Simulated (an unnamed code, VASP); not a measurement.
## One calculation of CdF2, two programs

```
Cd F
1.0
     0.00000    2.69400    2.69400
     2.69400    0.00000    2.69400
     2.69400    2.69400    0.00000
Cd F
1 2
Cartesian
  0.0000 0.0750 0.0000
  1.3470 1.3470 1.3470
  4.0410 4.0410 4.0410
```

Change from the starting cell: all Cd atoms moved +0.075 Å, as atom 1 along Cartesian [0 1 0].

Alike in both runs: task single point; functional r2SCAN; k mesh 8 × 8 × 8; occupations gaussian, width 0.05 eV; no spin polarisation.

```csv
,VASP,unnamed code
version,VASP 6.6.1,unnamed code
potentials or method,"VASP PAW PBE potentials, release 64 (Cd_sv_GW, F)","scalar-relativistic, plane waves, PAW"
plane-wave cutoff (eV),770,500
valence electrons in the cell,34,34
```

|  | VASP | unnamed code | unnamed code less VASP |
| --- | --- | --- | --- |
| gap on the k mesh at the Fermi level (eV) | 3.78 | 3.79 | +0.005 |
| least direct gap on the mesh (eV) | 4.30 | 4.31 | 0.000 |
| pressure (GPa) | -0.1 | 0.4 | +0.42 |
| traceless stress, the component that is largest in VASP (GPa) | -0.16 | -0.16 | +0.001 |
| rms of the force components (eV/Å) | 0.162 | 0.161 | -0.0005 |

VASP's potentials were made for PBE, not for r2SCAN. Atom by atom the forces differ by 0.000 eV/Å (rms over components).

Cost of the runs:

- unnamed code: 11 s of wall time on 1 thread (processor not recorded), started by `dft run input.yaml --threads 1 --pin off --max-ram 1228MiB --backend cpu --events-out ev --progress --plain --runs-dir out`.

Each time is that of a single run on a shared host, so it is rough. A run may also have computed things that aren't shown. The unnamed code was a development build. These times show the scale of the cost.
